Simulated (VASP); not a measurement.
# C in VASP: notebook

The runs below take C through single point, with PBE+D3(BJ).

All numbers are computed with VASP 6.6.1; they aren't measurements. Logs are shortened: lines on timing, memory, paths and dates and some standing lists are left out, and cuts for length are marked.

### Step 1. The cell of the first run

The cell holds a slab with vacuum, 4 atoms: a = 2.466 Å, b = 2.466 Å, c = 17.500 Å, α = 90.00°, β = 90.00°, γ = 120.00°.

### Step 2. Single point, PBE+D3(BJ)

File INCAR:

```
  ALGO = Normal
  DIPOL = 0.5 0.5 0.349
  EDIFF = 1E-6
  ENCUT = 520
  GGA = PE
  GGA_COMPAT = F
  IDIPOL = 3
  ISIF = 2
  ISMEAR = 0
  IVDW = 12
  LASPH = T
  LCHARG = F
  LDIPOL = T
  LREAL = F
  LWAVE = F
  NBANDS = 16
  NELM = 120
  NELMDL = -8
  PREC = Accurate
  SIGMA = 0.1
```

File KPOINTS:

```
k-points
0
Gamma
  15 15 1
```

File POSCAR:

```
C
1.0
    2.4657005716      0.0000000000      0.0000000000
   -1.2328502858      2.1353593332      0.0000000000
    0.0000000000      0.0000000000     17.5000000000
C
4
Direct
    0.3333333333      0.6666666667      0.2571428571
    0.6666666667      0.3333333333      0.2571428571
    0.3333333333      0.6666666667      0.4417142857
    0.6666666667      0.3333333333      0.4417142857
```

Potentials or basis: VASP PAW PBE potentials, release 64 (C).

Launch:

```sh
$ cat potpaw_PBE.64/C/POTCAR > POTCAR
$ mpirun -np 1 vasp_std > vasp.out
```

OUTCAR:

```text
EDIFF = 1E-6
   ENCUT = 520
   GGA = PE
   ISIF = 2
   ISMEAR = 0
   IVDW = 12
   LASPH = T
   LREAL = F
   NELM = 120
   NELMDL = -8
   PREC = Accurate
 IVDW          = 12

 ion  position               nearest neighbor table
   1  0.333  0.667  0.257-   2 1.42   2 1.42   2 1.42
   2  0.667  0.333  0.257-   1 1.42   1 1.42   1 1.42
   3  0.333  0.667  0.442-   4 1.42   4 1.42   4 1.42
   4  0.667  0.333  0.442-   3 1.42   3 1.42   3 1.42

  LATTYP: Found a hexagonal cell.
 ALAT       =     2.4657005716
 C/A-ratio  =     7.0973743534

  Lattice vectors:

 A1 = (   2.4657005716,   0.0000000000,   0.0000000000)
 A2 = (  -1.2328502858,   2.1353593332,   0.0000000000)
 A3 = (   0.0000000000,   0.0000000000,  17.5000000000)

Analysis of symmetry for initial positions (statically):
=====================================================================
 Subroutine PRICEL returns:
 Original cell was already a primitive cell.

 Routine SETGRP: Setting up the symmetry group for a
 hexagonal supercell.

 Subroutine GETGRP returns: Found 24 space group operations
 (whereof 12 operations were pure point group operations)
 out of a pool of 24 trial point group operations.

The static configuration has the point symmetry C_6v.
 The point group associated with its full space group is D_6h.

Analysis of symmetry for dynamics (positions and initial velocities):
=====================================================================
 Subroutine PRICEL returns:
 Original cell was already a primitive cell.

 Routine SETGRP: Setting up the symmetry group for a
 hexagonal supercell.

 Subroutine GETGRP returns: Found 24 space group operations
 (whereof 12 operations were pure point group operations)
 out of a pool of 24 trial point group operations.

The dynamic configuration has the point symmetry C_6v.
 The point group associated with its full space group is D_6h.

 Subroutine INISYM returns: Found 24 space group operations
 (whereof 12 operations are pure point group operations),
 and found     1 'primitive' translations

----------------------------------------------------------------------------------------

                                     Primitive cell

  volume of cell :      92.1402

  direct lattice vectors                    reciprocal lattice vectors
     2.465700572  0.000000000  0.000000000     0.405564249  0.234152628  0.000000000
    -1.232850286  2.135359333  0.000000000     0.000000000  0.468305256  0.000000000
     0.000000000  0.000000000 17.500000000     0.000000000  0.000000000  0.057142857

  length of vectors
     2.465700572  2.465700572 17.500000000     0.468305256  0.468305256  0.057142857

  position of ions in fractional coordinates (direct lattice)
     0.333333333  0.666666667  0.257142857
     0.666666667  0.333333333  0.257142857
     0.333333333  0.666666667  0.441714286
     0.666666667  0.333333333  0.441714286

  ion indices of the primitive-cell ions
   primitive index   ion index
                 1           1
                 2           2
                 3           3
                 4           4

----------------------------------------------------------------------------------------

 KPOINTS: k-points

Automatic generation of k-mesh.
 Grid dimensions read from file:
 generate k-points for:   15   15    1

 Generating k-lattice:

  Cartesian coordinates                     Fractional coordinates (reciprocal lattice)
     0.027037617  0.015610175  0.000000000     0.066666667  0.000000000  0.000000000
     0.000000000  0.031220350  0.000000000     0.000000000  0.066666667  0.000000000
     0.000000000  0.000000000  0.057142857     0.000000000  0.000000000  1.000000000

  Length of vectors
     0.031220350  0.031220350  0.057142857

  Shift w.r.t. Gamma in fractional coordinates (k-lattice)
     0.000000000  0.000000000  0.000000000

 Subroutine IBZKPT returns following result:
 ===========================================

 Found     27 irreducible k-points:

 Following reciprocal coordinates:
            Coordinates               Weight
  0.000000  0.000000  0.000000      1.000000
  0.066667  0.000000  0.000000      6.000000
  0.133333  0.000000  0.000000      6.000000
  0.200000  0.000000  0.000000      6.000000
  0.266667  0.000000  0.000000      6.000000
  0.333333  0.000000  0.000000      6.000000
[... 16 lines left out ...]
  0.333333  0.200000  0.000000     12.000000
  0.400000  0.200000  0.000000      6.000000
 [... further k-points ...]
   k-points           NKPTS =     27   k-points in BZ     NKDIM =     27   number of bands    NBANDS=     16
   number of dos      NEDOS =    301   number of ions     NIONS =      4
   total plane-waves  NPLWV =  45360
   dimension x,y,z NGX =    18 NGY =   18 NGZ =  140
   dimension x,y,z NGXF=    36 NGYF=   36 NGZF=  280
   ions per type =               4
   NGX,Y,Z   is equivalent  to a cutoff of  12.14, 12.14, 13.30 a.u.
   NGXF,Y,Z  is equivalent  to a cutoff of  24.27, 24.27, 26.60 a.u.
 SYSTEM =  unknown system
   PREC   = accura    normal or accurate (medium, high low for compatibility)
   ISTART =      0    job   : 0-new  1-cont  2-samecut
   ICHARG =      2    charge: 1-file 2-atom 10-const
   ISPIN  =      1    spin polarized calculation?
   LNONCOLLINEAR =      F non collinear calculations
   LSORBIT =      F    spin-orbit coupling
   LASPH  =      T    aspherical Exc in radial PAW
   ENCUT  =  520.0 eV  38.22 Ry    6.18 a.u.   4.58  4.58 32.54*2*pi/ulx,y,z
   NELM   =    120;   NELMIN=  2; NELMDL= -8     # of ELM steps
   EDIFF  = 0.1E-05   stopping-criterion for ELM
   LREAL  =      F    real-space projection
   EDIFFG = 0.1E-04   stopping-criterion for IOM
   NSW    =      0    number of steps for IOM
   IBRION =     -1    ionic relax: 0-MD 1-quasi-New 2-CG
   NFREE  =      0    steps in history (QN), initial steepest desc. (CG)
   ISIF   =      2    stress and relaxation
   ISYM   =      2    0-nonsym 1-usesym 2-fastsym
   POTIM  = 0.5000    time-step for ionic-motion
   TEBEG  =    0.0;   TEEND  =   0.0 temperature during run
   PSTRESS=    0.0 pullay stress
   NELECT =      16.0000    total number of electrons
   NUPDOWN=      -1.0000    fix difference up-down
   EMIN   =  10.00;   EMAX   =-10.00  energy-range for DOS
   EFERMI =   0.00;   METHOD = LEGACY
   ISMEAR =     0;   SIGMA  =   0.10  broadening in eV -4-tet -1-fermi 0-gaus
   EFERMI_NEDOS =   21; number of points for ismear=-14 and -15
   IALGO  =     38    algorithm
   IMIX   =      4    mixing-type and parameters
     AMIX     =   0.40;   BMIX     =  1.00
     AMIX_MAG =   1.60;   BMIX_MAG =  1.00
  volume/ion in A,a.u.               =      23.04       155.45
  Fermi-wavevector in a.u.,A,eV,Ry     =   0.913338  1.725959 11.349803  0.834187
  Thomas-Fermi vector in A             =   2.037838
   LORBIT       =      0    0 simple, 1 ext, 2 COOP (PROOUT), +10 PAW based schemes
   GGA     = PE    functional components
   LHFCALC =     F    Hartree Fock is set to
   AEXX    =    0.0000 exact exchange contribution
   IVDW    =    12    specifies the selected vdW correction
   LEPSILON=     F    determine dielectric tensor
   LRPA    =     F    only Hartree local field effects (RPA)
 non-spin polarized calculation
 Gauss-broadening in eV      SIGMA  =   0.10
  energy-cutoff  :      520.00
  volume of cell :       92.14
 maximum number of plane-waves:      2521
   NGX =  9   NGY =  9   NGZ = 65

 dipolmoment           0.000000      0.000000      0.000411 electrons x Angstroem

 number of electron      15.9999996 magnetization

 dipolmoment           0.000000      0.000000     -0.000001 electrons x Angstroem

 Free energy of the ion-electron system (eV)
  ---------------------------------------------------
  ext. energy  EPLUGINS =         0.00000000
  ---------------------------------------------------
  free energy    TOTEN  =       -36.82017383 eV

  energy without entropy =      -36.82017383  energy(sigma->0) =      -36.82017383

 E-fermi :  -0.8402     XC(G=0):  -4.4033

 val. band max:       -1.2645799400   @ k =   0.3333   0.3333   0.0000
 cond. band min:      -0.4233304149   @ k =   0.3333   0.3333   0.0000
 fundamental gap:      0.8412495251
 Fermi energy:        -0.8401940071

 k-point     1 :       0.0000    0.0000    0.0000
  band No.  band energies     occupation
      1     -20.4670      2.00000
      2     -20.2635      2.00000
      3      -9.0376      2.00000
      4      -7.8536      2.00000
      5      -3.8891      2.00000
      6      -3.8891      2.00000
[... 8 lines left out ...]
     15       7.4381      0.00000
     16       7.5103      0.00000

 k-point     2 :       0.0667    0.0000    0.0000
  band No.  band energies     occupation
      1     -20.3613      2.00000
      2     -20.1590      2.00000
      3      -8.9105      2.00000
      4      -7.7305      2.00000
      5      -4.3166      2.00000
      6      -4.2839      2.00000
[... 8 lines left out ...]
     15       7.5649      0.00000
     16       7.8898      0.00000

 k-point     3 :       0.1333    0.0000    0.0000
  band No.  band energies     occupation
      1     -20.0449      2.00000
      2     -19.8461      2.00000
      3      -8.5313      2.00000
      4      -7.3633      2.00000
      5      -5.4516      2.00000
      6      -5.4056      2.00000
[... 8 lines left out ...]
     15       7.5959      0.00000
     16       8.9636      0.00000
[... 362 lines left out ...]
 k-point    23 :       0.3333    0.2000    0.0000
  band No.  band energies     occupation
      1     -15.5147      2.00000
      2     -15.3633      2.00000
      3     -12.5441      2.00000
      4     -12.4277      2.00000
      5      -9.5864      2.00000
      6      -9.5098      2.00000
[... 8 lines left out ...]
     15      10.2201      0.00000
     16      11.0340      0.00000

 k-point    24 :       0.4000    0.2000    0.0000
  band No.  band energies     occupation
      1     -14.5850      2.00000
      2     -14.4391      2.00000
      3     -13.5835      2.00000
      4     -13.4606      2.00000
      5      -9.7196      2.00000
      6      -9.6420      2.00000
[... 8 lines left out ...]
     15      11.0484      0.00000
     16      11.3363      0.00000

 [... further k-points ...]

------------------------ aborting loop because EDIFF is reached ----------------------------------------

 vacuum level on the upper side and lower side of the slab       (xc-potential included)        -0.118        -0.120

 Edisp (eV)   -0.49195

 E8    (eV) :    -0.1477

  FORCE on cell =-STRESS in cart. coord.  units (eV):
  Direction    XX          YY          ZZ          XY          YZ          ZX
  --------------------------------------------------------------------------------------
  -------------------------------------------------------------------------------------
  Total       0.01142     0.01142     0.61865    -0.00000     0.00000     0.00000
  in kB       0.19852     0.19852    10.75740    -0.00000     0.00000     0.00000
  external pressure =        3.72 kB  Pullay stress =        0.00 kB

 VOLUME and BASIS-vectors are now :
 -----------------------------------------------------------------------------
  energy-cutoff  :      520.00
  volume of cell :       92.14
      direct lattice vectors                 reciprocal lattice vectors
     2.465700572  0.000000000  0.000000000     0.405564249  0.234152628  0.000000000
    -1.232850286  2.135359333  0.000000000     0.000000000  0.468305256  0.000000000
     0.000000000  0.000000000 17.500000000     0.000000000  0.000000000  0.057142857

 POSITION                                       TOTAL-FORCE (eV/Angst)
 -----------------------------------------------------------------------------------
     -0.00000      1.42357      4.50000        -0.000000     -0.000000     -0.099791
      1.23285      0.71179      4.50000         0.000000      0.000000     -0.099791
     -0.00000      1.42357      7.73000        -0.000000      0.000000      0.099791
      1.23285      0.71179      7.73000         0.000000      0.000000      0.099791
 -----------------------------------------------------------------------------------
    total drift:                               -0.000000     -0.000000     -0.000061

  FREE ENERGIE OF THE ION-ELECTRON SYSTEM (eV)
  ---------------------------------------------------
  free  energy   TOTEN  =       -37.3121269805 eV

  energy  without entropy=      -37.3121269804  energy(sigma->0) =      -37.31212698

 vacuum level on the upper side and lower side of the slab         3.400         3.399
```

Wall time 72 s (1 thread of Intel Xeon 8481C, shared host); peak memory 0.21 GiB.

What came out:

| Property | Result |
| --- | --- |
| Free energy | -37.3121 eV |
| Largest force | 0.100 eV/Å |
| Dispersion energy per atom | -0.123 eV |

Forces on the atoms (eV/Å):
```
C    0.000  0.000 -0.100
C    0.000  0.000 -0.100
C    0.000  0.000  0.100
C    0.000  0.000  0.100
```

### Step 3. Single point, PBE+D3(BJ)

INCAR: that of step 2 with these lines changed.

```diff
@@ -1,3 +1,3 @@
   ALGO = Normal
-  DIPOL = 0.5 0.5 0.349
+  DIPOL = 0.5 0.5 0.342
   EDIFF = 1E-6
```

KPOINTS is that of step 2.

POSCAR: that of step 2 with these lines changed.

```diff
@@ -10,3 +10,3 @@
     0.6666666667      0.3333333333      0.2571428571
-    0.3333333333      0.6666666667      0.4417142857
-    0.6666666667      0.3333333333      0.4417142857
+    0.3333333333      0.6666666667      0.4274285714
+    0.6666666667      0.3333333333      0.4274285714
```

Potentials or basis: VASP PAW PBE potentials, release 64 (C).

Launch:

```sh
$ cat potpaw_PBE.64/C/POTCAR > POTCAR
$ mpirun -np 1 vasp_std > vasp.out
```

OUTCAR:

```text
EDIFF = 1E-6
   ENCUT = 520
   GGA = PE
   ISIF = 2
   ISMEAR = 0
   IVDW = 12
   LASPH = T
   LREAL = F
   NELM = 120
   NELMDL = -8
   PREC = Accurate
 IVDW          = 12

 ion  position               nearest neighbor table
   1  0.333  0.667  0.257-   2 1.42   2 1.42   2 1.42
   2  0.667  0.333  0.257-   1 1.42   1 1.42   1 1.42
   3  0.333  0.667  0.427-   4 1.42   4 1.42   4 1.42
   4  0.667  0.333  0.427-   3 1.42   3 1.42   3 1.42

  LATTYP: Found a hexagonal cell.
 ALAT       =     2.4657005716
 C/A-ratio  =     7.0973743534
[... 666 lines left out ...]
  --------------------------------------------------------------------------------------
  -------------------------------------------------------------------------------------
  Total      -0.12212    -0.12212     1.75111     0.00000    -0.00000     0.00000
  in kB      -2.12341    -2.12341    30.44919     0.00000    -0.00000     0.00000
  external pressure =        8.73 kB  Pullay stress =        0.00 kB

 VOLUME and BASIS-vectors are now :
 -----------------------------------------------------------------------------
  energy-cutoff  :      520.00
  volume of cell :       92.14
      direct lattice vectors                 reciprocal lattice vectors
     2.465700572  0.000000000  0.000000000     0.405564249  0.234152628  0.000000000
    -1.232850286  2.135359333  0.000000000     0.000000000  0.468305256  0.000000000
     0.000000000  0.000000000 17.500000000     0.000000000  0.000000000  0.057142857

 POSITION                                       TOTAL-FORCE (eV/Angst)
 -----------------------------------------------------------------------------------
     -0.00000      1.42357      4.50000         0.000000     -0.000000     -0.298035
      1.23285      0.71179      4.50000         0.000000     -0.000000     -0.298035
     -0.00000      1.42357      7.48000         0.000000     -0.000000      0.298035
      1.23285      0.71179      7.48000        -0.000000      0.000000      0.298035
 -----------------------------------------------------------------------------------
    total drift:                               -0.000000     -0.000000     -0.000082

  FREE ENERGIE OF THE ION-ELECTRON SYSTEM (eV)
  ---------------------------------------------------
  free  energy   TOTEN  =       -37.2193547489 eV

  energy  without entropy=      -37.2193547485  energy(sigma->0) =      -37.21935475

 vacuum level on the upper side and lower side of the slab         3.363         3.361
```

stdout:

```text
POSCAR found type information on POSCAR C
 POSCAR found :  1 types and       4 ions
 scaLAPACK will be used
 LDA part: xc-table for (Slater+PW92), standard interpolation
 POSCAR, INCAR and KPOINTS ok, starting setup
 FFT: planning ... GRIDC
 FFT: planning ... GRID_SOFT
 FFT: planning ... GRID
 WAVECAR not read
 entering main loop
```

Run time: 62 s. Hardware: 1 thread of Intel Xeon 8481C, shared host; peak memory 0.21 GiB.

Results:

```yaml
Free_energy: -37.2194 eV
Largest_force: 0.298 eV/Å
Dispersion_energy_per_atom: -0.130 eV
```

Forces in eV/Å, atoms in the order of the input:
```
C    0.000  0.000 -0.298
C    0.000  0.000 -0.298
C    0.000  0.000  0.298
C    0.000  0.000  0.298
```

### Step 4. Single point, PBE+D3(BJ)

File INCAR:

```
PREC = Accurate ; ENCUT = 520
EDIFF = 1E-6 ; ISMEAR = 0
SIGMA = 0.1 ; LREAL = F
LASPH = T ; NELM = 120
ALGO = Normal ; ISIF = 2
LWAVE = F ; LCHARG = F
LDIPOL = T ; IDIPOL = 3
DIPOL = 0.5 0.5 0.357 ; GGA = PE
IVDW = 12 ; NBANDS = 16
GGA_COMPAT = F ; NELMDL = -8
```

File KPOINTS:

```
Automatic mesh
0
Gamma
  15 15 1
```

POSCAR: that of step 3 with these lines changed.

```diff
@@ -10,3 +10,3 @@
     0.6666666667      0.3333333333      0.2571428571
-    0.3333333333      0.6666666667      0.4274285714
-    0.6666666667      0.3333333333      0.4274285714
+    0.3333333333      0.6666666667      0.4577142857
+    0.6666666667      0.3333333333      0.4577142857
```

Launch:

```sh
$ cat potpaw_PBE.64/C/POTCAR > POTCAR
$ mpirun -np 1 vasp_std > vasp.out
```

It took 1.8 min on 1 thread of Intel Xeon 8481C, shared host; peak memory 0.21 GiB.

The run converged. Its results:

```yaml
Free_energy: -37.3385 eV
Largest_force: 0.010 eV/Å
Dispersion_energy_per_atom: -0.116 eV
```

Forces in eV/Å, atoms in the order of the input:
```
C    0.000  0.000 -0.010
C    0.000  0.000 -0.010
C    0.000  0.000  0.010
C    0.000  0.000  0.010
```

### Step 5. The runs side by side

```csv
cell,largest force (eV/Å)
"as given, atomic positions A",0.10
"as given, atomic positions B",0.30
"as given, atomic positions C",0.01
```

Alike in all rows: task single point; level PBE+D3(BJ); potentials or basis VASP PAW PBE potentials, release 64 (C); no spin polarisation; k mesh 15 × 15 × 1; cutoff (eV) 520; smearing gaussian 0.1 eV.

Total energies depend on the potentials used, so only differences within one code and one set of settings carry meaning.
